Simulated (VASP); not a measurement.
# B2WN4 (I4/mmm) in VASP: further runs

B2WN4 is run at these levels: PBEsol, r2SCAN+rVV10; tasks: single point.

All numbers are computed with VASP 6.6.1; they aren't measurements. Logs are shortened: lines on timing, memory, paths and dates and some standing lists are left out, and cuts for length are marked.

### Step 1. The cell of the first run

The structure is tetragonal, space group I4/mmm (No. 139). The conventional cell has a = 4.074 Å, b = 4.074 Å, c = 8.194 Å, α = 90.00°, β = 90.00°, γ = 90.00°. Within 1.8 Å of B (site symmetry 4mm) lie 1 N at 1.33 Å and 1 B at 1.67 Å. W (site symmetry 4/mmm) has 6 N at 1.93 to 2.04 Å within 2.6 Å. N (site symmetry mmm) has 2 W at 2.04 Å and 4 B at 2.20 Å within 2.7 Å. N (site symmetry 4mm) has 1 B at 1.33 Å within 1.8 Å.

### Step 2. Single point, PBEsol

The input, INCAR:

```
SYSTEM = B2WN4
PREC = Accurate
ENCUT = 600
EDIFF = 1E-6
ISMEAR = -1
SIGMA = 0.03
LREAL = .False.
LASPH = .True.
NELM = 120
ALGO = Normal
ISIF = 2
LWAVE = .False.
LCHARG = .False.
GGA = PS
NBANDS = 29
GGA_COMPAT = .False.
```

The input, KPOINTS:

```
regular mesh
0
Gamma
  8 8 8
  0 0 0
```

The input, POSCAR:

```
B2WN4
1.0
   -2.0372490963      2.0372490963      4.0968315277
    2.0372490963     -2.0372490963      4.0968315277
    2.0372490963      2.0372490963     -4.0968315277
B W N
2 1 4
Direct
    0.6017224718      0.6017224718      0.0000000000
    0.3982775282      0.3982775282      0.0000000000
    0.0000000000      0.0000000000      0.0000000000
    0.0000000000      0.5000000000      0.5000000000
    0.5000000000      0.0000000000      0.5000000000
    0.7639930535      0.7639930535      0.0000000000
    0.2360069465      0.2360069465      0.0000000000
```

Potentials or basis: VASP PAW PBE potentials, release 64 (B, W_sv, N).

Run with:

```bash
> cat potpaw_PBE.64/B/POTCAR potpaw_PBE.64/W_sv/POTCAR potpaw_PBE.64/N/POTCAR > POTCAR
> mpirun -np 1 vasp_std > vasp.out
```

OUTCAR:

```text
SYSTEM = B2WN4
   PREC = Accurate
   ENCUT = 600
   EDIFF = 1E-6
   ISMEAR = -1
   LREAL = .False.
   LASPH = .True.
   NELM = 120
   ISIF = 2
   GGA = PS

 ion  position               nearest neighbor table
   1  0.602  0.602  0.000-   6 1.33   2 1.67
   2  0.398  0.398  0.000-   7 1.33   1 1.67
   3  0.000  0.000  0.000-   6 1.93   7 1.93   4 2.04   5 2.04   4 2.04   5 2.04
   4  0.000  0.500  0.500-   3 2.04   3 2.04
   5  0.500  0.000  0.500-   3 2.04   3 2.04
   6  0.764  0.764  0.000-   1 1.33   3 1.93
   7  0.236  0.236  0.000-   2 1.33   3 1.93

  LATTYP: Found a body centered tetragonal cell.
 ALAT       =     4.0744981926
 C/A-ratio  =     2.0109624960

  Lattice vectors:

 A1 = (  -2.0372490963,   2.0372490963,   4.0968315277)
 A2 = (   2.0372490963,  -2.0372490963,   4.0968315277)
 A3 = (   2.0372490963,   2.0372490963,  -4.0968315277)

Analysis of symmetry for initial positions (statically):
=====================================================================
 Subroutine PRICEL returns:
 Original cell was already a primitive cell.

 Routine SETGRP: Setting up the symmetry group for a
 body centered tetragonal supercell.

 Subroutine GETGRP returns: Found 16 space group operations
 (whereof 16 operations were pure point group operations)
 out of a pool of 16 trial point group operations.

The static configuration has the point symmetry D_4h.

Analysis of symmetry for dynamics (positions and initial velocities):
=====================================================================
 Subroutine PRICEL returns:
 Original cell was already a primitive cell.

 Routine SETGRP: Setting up the symmetry group for a
 body centered tetragonal supercell.

 Subroutine GETGRP returns: Found 16 space group operations
 (whereof 16 operations were pure point group operations)
 out of a pool of 16 trial point group operations.

The dynamic configuration has the point symmetry D_4h.

 Subroutine INISYM returns: Found 16 space group operations
 (whereof 16 operations are pure point group operations),
 and found     1 'primitive' translations

----------------------------------------------------------------------------------------

                                     Primitive cell

  volume of cell :      68.0137

  direct lattice vectors                    reciprocal lattice vectors
    -2.037249096  2.037249096  4.096831528     0.000000000  0.245428996  0.122045536
     2.037249096 -2.037249096  4.096831528     0.245428996  0.000000000  0.122045536
     2.037249096  2.037249096 -4.096831528     0.245428996  0.245428996  0.000000000

  length of vectors
     5.008472454  5.008472454  5.008472454     0.274099443  0.274099443  0.347089015

  position of ions in fractional coordinates (direct lattice)
     0.601722472  0.601722472  0.000000000
     0.398277528  0.398277528  0.000000000
     0.000000000  0.000000000  0.000000000
     0.000000000  0.500000000  0.500000000
     0.500000000  0.000000000  0.500000000
     0.763993054  0.763993054  0.000000000
     0.236006946  0.236006946  0.000000000

  ion indices of the primitive-cell ions
   primitive index   ion index
                 1           1
                 2           2
                 3           3
                 4           4
                 5           5
                 6           6
                 7           7

----------------------------------------------------------------------------------------

 KPOINTS: regular mesh

Automatic generation of k-mesh.
 Grid dimensions read from file:
 generate k-points for:    8    8    8

 Generating k-lattice:

  Cartesian coordinates                     Fractional coordinates (reciprocal lattice)
     0.000000000  0.030678624  0.015255692     0.125000000  0.000000000  0.000000000
     0.030678624  0.000000000  0.015255692     0.000000000  0.125000000  0.000000000
     0.030678624  0.030678624  0.000000000     0.000000000  0.000000000  0.125000000

  Length of vectors
     0.034262430  0.034262430  0.043386127

  Shift w.r.t. Gamma in fractional coordinates (k-lattice)
     0.000000000  0.000000000  0.000000000

 Subroutine IBZKPT returns following result:
 ===========================================

 Found     59 irreducible k-points:

 Following reciprocal coordinates:
            Coordinates               Weight
  0.000000  0.000000  0.000000      1.000000
  0.125000  0.000000  0.000000      8.000000
  0.250000  0.000000  0.000000      8.000000
  0.375000 -0.000000  0.000000      8.000000
  0.500000  0.000000  0.000000      4.000000
  0.125000  0.125000  0.000000      8.000000
[... 16 lines left out ...]
  0.250000  0.125000  0.125000     16.000000
  0.375000  0.125000  0.125000      8.000000
 [... further k-points ...]
   k-points           NKPTS =     59   k-points in BZ     NKDIM =     59   number of bands    NBANDS=     29
   number of dos      NEDOS =    301   number of ions     NIONS =      7
   total plane-waves  NPLWV =  64000
   dimension x,y,z NGX =    40 NGY =   40 NGZ =   40
   dimension x,y,z NGXF=    80 NGYF=   80 NGZF=   80
   ions per type =               2   1   4
   NGX,Y,Z   is equivalent  to a cutoff of  13.28, 13.28, 13.28 a.u.
   NGXF,Y,Z  is equivalent  to a cutoff of  26.55, 26.55, 26.55 a.u.
 SYSTEM =  B2WN4
   PREC   = accura    normal or accurate (medium, high low for compatibility)
   ISTART =      0    job   : 0-new  1-cont  2-samecut
   ICHARG =      2    charge: 1-file 2-atom 10-const
   ISPIN  =      1    spin polarized calculation?
   LNONCOLLINEAR =      F non collinear calculations
   LSORBIT =      F    spin-orbit coupling
   LASPH  =      T    aspherical Exc in radial PAW
   ENCUT  =  600.0 eV  44.10 Ry    6.64 a.u.  10.00 10.00 10.00*2*pi/ulx,y,z
   NELM   =    120;   NELMIN=  2; NELMDL= -5     # of ELM steps
   EDIFF  = 0.1E-05   stopping-criterion for ELM
   LREAL  =      F    real-space projection
   EDIFFG = 0.1E-04   stopping-criterion for IOM
   NSW    =      0    number of steps for IOM
   IBRION =     -1    ionic relax: 0-MD 1-quasi-New 2-CG
   NFREE  =      0    steps in history (QN), initial steepest desc. (CG)
   ISIF   =      2    stress and relaxation
   ISYM   =      2    0-nonsym 1-usesym 2-fastsym
   POTIM  = 0.5000    time-step for ionic-motion
   TEBEG  =    0.0;   TEEND  =   0.0 temperature during run
   PSTRESS=    0.0 pullay stress
   NELECT =      40.0000    total number of electrons
   NUPDOWN=      -1.0000    fix difference up-down
   EMIN   =  10.00;   EMAX   =-10.00  energy-range for DOS
   EFERMI =   0.00;   METHOD = LEGACY
   ISMEAR =    -1;   SIGMA  =   0.03  broadening in eV -4-tet -1-fermi 0-gaus
   EFERMI_NEDOS =   21; number of points for ismear=-14 and -15
   IALGO  =     38    algorithm
   IMIX   =      4    mixing-type and parameters
     AMIX     =   0.40;   BMIX     =  1.00
     AMIX_MAG =   1.60;   BMIX_MAG =  1.00
  volume/ion in A,a.u.               =       9.72        65.57
  Fermi-wavevector in a.u.,A,eV,Ry     =   1.371606  2.591959 25.596681  1.881303
  Thomas-Fermi vector in A             =   2.497288
   LORBIT       =      0    0 simple, 1 ext, 2 COOP (PROOUT), +10 PAW based schemes
   GGA     = PS    functional components
   LHFCALC =     F    Hartree Fock is set to
   AEXX    =    0.0000 exact exchange contribution
   IVDW    =     0    specifies the selected vdW correction
   LEPSILON=     F    determine dielectric tensor
   LRPA    =     F    only Hartree local field effects (RPA)
 non-spin polarized calculation
  energy-cutoff  :      600.00
  volume of cell :       68.01
 maximum number of plane-waves:      2320
   NGX = 19   NGY = 19   NGZ = 19

 number of electron      39.9999998 magnetization

 Free energy of the ion-electron system (eV)
  ---------------------------------------------------
  ext. energy  EPLUGINS =         0.00000000
  ---------------------------------------------------
  free energy    TOTEN  =       -58.33187246 eV

  energy without entropy =      -58.31832066  energy(sigma->0) =      -58.32509656

 E-fermi :   4.7769     XC(G=0): -11.7145

 val. band max:        4.7744410983   @ k =   0.5000   0.5000   0.0000
 cond. band min:       4.7798065685   @ k =   0.5000   0.5000   0.2500
 fundamental gap:      0.0053654702
 Fermi energy:         4.7768500570

 k-point     1 :       0.0000    0.0000    0.0000
  band No.  band energies     occupation
      1     -69.7721      2.00000
      2     -34.0259      2.00000
      3     -34.0259      2.00000
      4     -33.9662      2.00000
      5     -11.8064      2.00000
      6      -9.4022      2.00000
[... 21 lines left out ...]
     28      12.3930      0.00000
     29      12.8227      0.00000

 k-point     2 :       0.1250    0.0000    0.0000
  band No.  band energies     occupation
      1     -69.7721      2.00000
      2     -34.0295      2.00000
      3     -34.0257      2.00000
      4     -33.9661      2.00000
      5     -11.6762      2.00000
      6      -9.4154      2.00000
[... 21 lines left out ...]
     28      12.2540      0.00000
     29      12.8595      0.00000

 k-point     3 :       0.2500    0.0000    0.0000
  band No.  band energies     occupation
      1     -69.7720      2.00000
      2     -34.0383      2.00000
      3     -34.0251      2.00000
      4     -33.9660      2.00000
      5     -11.3077      2.00000
      6      -9.4761      2.00000
[... 21 lines left out ...]
     28      12.4084      0.00000
     29      12.9322      0.00000

 k-point     4 :       0.3750   -0.0000    0.0000
  band No.  band energies     occupation
      1     -69.7719      2.00000
      2     -34.0470      2.00000
      3     -34.0245      2.00000
      4     -33.9659      2.00000
      5     -10.7670      2.00000
      6      -9.5768      2.00000
[... 597 lines left out ...]
     28      12.5738      0.00000
     29      13.0577      0.00000

 k-point    23 :       0.2500    0.1250    0.1250
  band No.  band energies     occupation
      1     -69.7718      2.00000
      2     -34.0459      2.00000
      3     -34.0366      2.00000
      4     -33.9651      2.00000
      5     -10.4298      2.00000
      6      -9.5362      2.00000
[... 21 lines left out ...]
     28      12.6283      0.00000
     29      13.2730      0.00000

 k-point    24 :       0.3750    0.1250    0.1250
  band No.  band energies     occupation
      1     -69.7718      2.00000
      2     -34.0495      2.00000
      3     -34.0363      2.00000
      4     -33.9650      2.00000
      5      -9.9934      2.00000
      6      -9.7973      2.00000
[... 21 lines left out ...]
     28      12.4667      0.00000
     29      13.3390      0.00000

 [... further k-points ...]
[... 5 lines left out ...]
  --------------------------------------------------------------------------------------
  -------------------------------------------------------------------------------------
  Total        0.1539787      0.1539787      0.2333938      0.0000000      0.0000000      0.0000000
  in kB        3.6272283      3.6272283      5.4979855      0.0000000      0.0000000      0.0000000
  external PRESSURE =       4.2508140 kB  Pullay stress =       0.0000000 kB

 VOLUME and BASIS-vectors are now :
 -----------------------------------------------------------------------------
  energy-cutoff  :      600.00
  volume of cell :       68.01
      direct lattice vectors                 reciprocal lattice vectors
    -2.037249096  2.037249096  4.096831528     0.000000000  0.245428996  0.122045536
     2.037249096 -2.037249096  4.096831528     0.245428996  0.000000000  0.122045536
     2.037249096  2.037249096 -4.096831528     0.245428996  0.245428996  0.000000000

 POSITION                                       TOTAL-FORCE (eV/Angst)
 -----------------------------------------------------------------------------------
      0.00000      0.00000      4.93031        -0.000000     -0.000000     -0.021513
      0.00000      0.00000      3.26335         0.000000      0.000000      0.021513
      0.00000      0.00000      0.00000        -0.000000     -0.000000      0.000000
      2.03725      0.00000      0.00000        -0.000000     -0.000000      0.000000
      0.00000      2.03725      0.00000        -0.000000     -0.000000      0.000000
      0.00000      0.00000      6.25990         0.000000      0.000000     -0.048656
      0.00000      0.00000      1.93376        -0.000000     -0.000000      0.048656
 -----------------------------------------------------------------------------------
    total drift:                                0.000000      0.000000     -0.000000

  FREE ENERGIE OF THE ION-ELECTRON SYSTEM (eV)
  ---------------------------------------------------
  free  energy   TOTEN  =       -58.3318724574 eV

  energy  without entropy=      -58.3183206633  energy(sigma->0) =      -58.32509656
```

It took 3.1 min on 1 thread of Oxide Virtual Turin-like, shared host; peak memory 0.29 GiB.

What came out:

- Free energy: -58.3319 eV
- Pressure: 0.4 GPa
- Largest force: 0.049 eV/Å
- Band gap on the k mesh: zero (bands 20 and 21 overlap by 1.39 eV)

Forces in eV/Å, atoms in the order of the input:
```
B    0.000  0.000 -0.022
B    0.000  0.000  0.022
W    0.000  0.000  0.000
N    0.000  0.000  0.000
N    0.000  0.000  0.000
N    0.000  0.000 -0.049
N    0.000  0.000  0.049
```

Caveat: the PAW data sets were made with another functional, which shifts forces and pressure a little; spin-orbit coupling is left out, which moves the levels of the heavy elements.

(Part 1 of 2 ends here.)
